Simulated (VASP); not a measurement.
Wanted: the native input for a VASP 6.6.1 run.

- Task: relaxation of shape and atoms at fixed volume
- Functional: PBE
- Potentials or basis: VASP PAW PBE potentials, release 64 (Al, N)
- Cutoff: 600 eV
- k mesh: 9 × 9 × 6
- Occupations: gaussian, width 0.02 eV
- Spin: no spin polarisation
- Dipole correction: no
- Further INCAR settings: ALGO = Normal; EDIFF = 1e-07; IBRION = 2; EDIFFG = -0.01; NSW = 50; ISIF = 4

The structure of AlN lies in POSCAR:

```
AlN
1.0
    3.0677464397      0.0000000000      0.0000000000
   -1.5338732198      2.6567463491      0.0000000000
    0.0000000000      0.0000000000      4.9110123942
Al N
2 2
Direct
    0.3333333333      0.6666666667     -0.0009247776
    0.6666666667      0.3333333333      0.4990752224
    0.3333333333      0.6666666667      0.3809247776
    0.6666666667      0.3333333333      0.8809247776
```

These files were run (other wordings do the same):

INCAR

```
PREC = Accurate ; ENCUT = 600
EDIFF = 1E-7 ; ISMEAR = 0
SIGMA = 0.02 ; LREAL = False
LASPH = True ; NELM = 120
ALGO = Normal ; ISIF = 4
LWAVE = False ; LCHARG = False
GGA = PE ; IBRION = 2
NSW = 50 ; EDIFFG = -0.01
GGA_COMPAT = False ; NELMIN = 4
```

KPOINTS

```
Automatic mesh
0
Gamma
  9 9 6
```

Potentials or basis: VASP PAW PBE potentials, release 64 (Al, N).

Run with:

```console
$ cat potpaw_PBE.64/Al/POTCAR potpaw_PBE.64/N/POTCAR > POTCAR
$ mpirun -np 1 vasp_std > vasp.out
```

It gave:

```json
{
 "Energy gained by relaxing": "0.1 meV/atom",
 "Ionic steps": "3",
 "Pressure after relaxing": "13.1 GPa",
 "Largest force after relaxing": "0.005 eV/Å",
 "Band gap on the k mesh": "4.56 eV"
}
```

Wall time 47 s on 1 thread of Intel Xeon 8481C, on a shared host, peak memory 0.18 GiB.
